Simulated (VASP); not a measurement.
Input of a VASP 6.6.1 run:

The input INCAR:

```
PREC     = Accurate       # precision mode
ENCUT    = 500            # plane-wave cutoff, eV
EDIFF    = 1E-6           # SCF threshold, eV
ISMEAR   = 0              # smearing method
SIGMA    = 0.05           # smearing width, eV
LREAL    = False          # projectors in reciprocal space
LASPH    = True           # aspherical terms in the spheres
NELM     = 200            # most SCF steps
ALGO     = Normal         # electronic algorithm
ISIF     = 2              # what is computed and relaxed
LWAVE    = False          # write WAVECAR
LCHARG   = False          # write CHGCAR
ISPIN    = 2              # spin polarisation
MAGMOM   = 1.87 -0.12 -0.12 # initial moments
LORBIT   = 11             # projections on sites
LMAXMIX  = 4              # l up to which the mixer works
LDAU     = True           # DFT+U
LDAUTYPE = 1            
LDAUL    = 2 -1           # shell
LDAUU    = 5 0            # U, eV
LDAUJ    = 0.7 0        
LDAUPRINT= 1            
GGA      = PE             # functional
NBANDS   = 24             # bands
GGA_COMPAT= False
```

KPOINTS

```
regular mesh
0
Gamma
  6 6 6
```

File POSCAR:

```
MoS2
1.0
    0.0000000000      2.9959514200      2.9959514200
    2.9959514200      0.0000000000      2.9959514200
    2.9959514200      2.9959514200      0.0000000000
Mo S
1 2
Direct
    0.0000000000      0.0000000000      0.0000000000
    0.2500000000      0.2500000000      0.2500000000
    0.7500000000      0.7500000000      0.7500000000
```

Potentials or basis: VASP PAW PBE potentials, release 64 (Mo_sv, S).

The run is started by

```bash
$ cat potpaw_PBE.64/Mo_sv/POTCAR potpaw_PBE.64/S/POTCAR > POTCAR
$ mpirun -np 1 vasp_std > vasp.out
```

(1) Estimate the band gap on the k mesh.

(2) Estimate the site moments.

## Answers

(1) zero (filled and empty bands overlap).

(2) Mo +1.96; S -0.09 μB.

The PBE+U single point behind this (3 atoms in its input) took 34 s (wall time) on one MPI rank of Intel Xeon (Emerald Rapids). The host was shared with other jobs, which can slow a run.
